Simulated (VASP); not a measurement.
CsCl, 2 atoms in the cell. The structure is cubic, space group Fm-3m (No. 225). Conventional cell: a = 7.076 Å, b = 7.076 Å, c = 7.076 Å, α = 90.00°, β = 90.00°, γ = 90.00°. Within 4.6 Å of Cs (site symmetry m-3m) lie 6 Cl at 3.54 Å. Within 4.6 Å of Cl (site symmetry m-3m) lie 6 Cs at 3.54 Å. 

| Quantity | Value |
| --- | --- |
| Program | VASP 6.6.1 |
| Task | single point |
| Functional | PBE |
| Potentials or basis | VASP PAW PBE potentials, release 64 (Cs_sv, Cl) |
| Cutoff | 500 eV |
| k mesh | 5 × 5 × 5 |
| Occupations | methfessel-paxton, width 0.0818 eV |
| Spin | no spin polarisation |
| Dipole correction | no |
| Further INCAR settings | ALGO = Normal; EDIFF = 1e-06; NBANDS = 15 |

Potentials or basis: VASP PAW PBE potentials, release 64 (Cs_sv, Cl).

The run is started by

```bash
$ cat potpaw_PBE.64/Cs_sv/POTCAR potpaw_PBE.64/Cl/POTCAR > POTCAR
$ mpirun -np 1 vasp_std > vasp.out
```

Hardware: 1 thread of Intel Xeon 8259CL, with other jobs on the host.

Question: Estimate the wall time of this run.

Answer: Run time: 28 s on 1 thread of Intel Xeon 8259CL (shared host), peak memory 0.17 GiB. Counts: scf iterations 13, k points 10.
